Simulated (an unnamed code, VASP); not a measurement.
**TiAl2C2: VASP beside the unnamed code**

```
Ti Al C
1.0
     3.63433    0.00000    0.00000
    -1.81716    3.14742    0.00000
     0.00000    0.00000    8.14082
Ti Al C
1 2 2
Direct
  0.00000 0.00000 0.00000
  0.00000 0.00000 0.34263
  0.00000 0.00000 0.65737
  0.33333 0.66667 0.00000
  0.66667 0.33333 0.00000
```

Alike in both runs: functional PBE; k mesh 12 × 12 × 6; occupations gaussian, width 0.1 eV; no spin polarisation.

The unnamed code relaxed the structure, and its values are those at the end. VASP's run is a single point on that final structure, the one shown.

|  | VASP | unnamed code |
| --- | --- | --- |
| version | VASP 6.6.1 | unnamed code |
| potentials or method | VASP PAW PBE potentials, release 64 (Ti_sv, Al, C) | scalar-relativistic, plane waves, PAW |
| plane-wave cutoff (eV) | 520 | 420 |
| valence electrons in the cell | 26 | 26 |

```csv
,VASP,unnamed code,unnamed code less VASP
gap on the k mesh at the Fermi level (eV),none,none,-
pressure (GPa),0.0,0.0,0.00
```

A gap of «none» marks a metal or a gap that the smearing closes.

How long it took:

- unnamed code: 42 s of wall time on 1 thread of an Arm Neoverse V1, started by `dft run input.yaml --threads 1 --pin off --max-ram 2560MiB --backend cpu --events-out ev --progress --plain --runs-dir out`.

Each run was timed once on a shared host, so it is rough. The unnamed code's time covers its whole relaxation, of 5 steps. The unnamed code was a development build.
